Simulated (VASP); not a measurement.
CsCd2, 3 atoms in the cell. The structure is hexagonal, space group P6/mmm (No. 191). Conventional cell: a = 5.287 Å, b = 5.287 Å, c = 5.357 Å, α = 90.00°, β = 90.00°, γ = 120.00°. Within 5.4 Å of Cs (site symmetry 6/mmm) lie 12 Cd at 4.06 Å and 8 Cs at 5.29 to 5.36 Å. Cd (site symmetry -6m2) has 3 Cd at 3.05 Å and 6 Cs at 4.06 Å within 4.1 Å. The cell was generated, and may not be a known phase.

- Program: VASP 6.6.1
- Task: single point
- Functional: PBE
- Potentials or basis: VASP PAW PBE potentials, release 64 (Cs_sv, Cd)
- Cutoff: 500 eV
- k mesh: 6 × 6 × 4
- Occupations: gaussian, width 0.1 eV
- Spin: no spin polarisation
- Dipole correction: no
- Further INCAR settings: ALGO = Normal; EDIFF = 1e-06; NBANDS = 24

Potentials or basis: VASP PAW PBE potentials, release 64 (Cs_sv, Cd).

Command:

```bash
$ cat potpaw_PBE.64/Cs_sv/POTCAR potpaw_PBE.64/Cd/POTCAR > POTCAR
$ mpirun -np 1 vasp_std > vasp.out
```

Hardware: 1 thread of Intel Xeon 8481C, with other jobs on the host.

Task: Estimate the wall time of this run.

Result: Run time: 40 s on 1 thread of Intel Xeon 8481C, with other jobs on the host, peak memory 0.26 GiB. Counts: scf iterations 11, k points 21.
